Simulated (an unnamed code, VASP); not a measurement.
ReBPt in VASP and in the unnamed code

```
Re B Pt
1.0
    -0.00277    0.01098    3.19969
     4.22305   -0.73838    0.00603
    -1.27901    5.83756   -0.02092
Re B Pt
2 2 2
Direct
  0.49997 0.49311 0.50190
  0.50000 0.99312 0.00191
  0.50002 0.94120 0.35302
  0.50003 0.44120 0.85302
  0.00000 0.56568 0.14507
  0.99998 0.06569 0.64507
```

Change from the starting cell: cell x2, atoms moved at random (sigma 0.15 Å) and cell strained at random (1.5 %), then relaxed without symmetry.

Alike in both runs: functional PBE; k mesh 6 × 6 × 4; occupations gaussian, width 0.2 eV; no spin polarisation.

The unnamed code relaxed the structure, and its values are those at the end. VASP's run is a single point on that final structure, the one shown.

```csv
,VASP,unnamed code
version,VASP 6.6.1,unnamed code
potentials or method,"VASP PAW PBE potentials, release 64 (Re, B, Pt), cutoff 520 eV","scalar-relativistic, plane waves, PAW"
valence electrons in the cell,40,72
```

VASP gave:

```
gap on the k mesh at the Fermi level (eV) : none
pressure (GPa)                            : 0.0
rms of the force components (eV/Å)        : 0.014
```

Estimate the unnamed code's values.

gap on the k mesh at the Fermi level (eV): none; pressure (GPa): 0.1; rms of the force components (eV/Å): 0.005.

A gap of «none» marks a metal or a gap that the smearing closes. VASP's potentials hold 40 valence electrons a cell and the unnamed code's 72, so a difference there can come from the potentials and not from the codes.

Neither program's run includes spin-orbit coupling.

How long it took:

- unnamed code: 6.1 min of wall time on 1 thread of an Arm Neoverse V1, started by `dft run input.yaml --threads 1 --pin off --max-ram 2560MiB --backend cpu --events-out ev --progress --plain --runs-dir out`.

Each time is that of a single run on a host shared with other jobs, which can slow it. The unnamed code's time covers its whole relaxation, of 14 steps. The unnamed code was a development build.
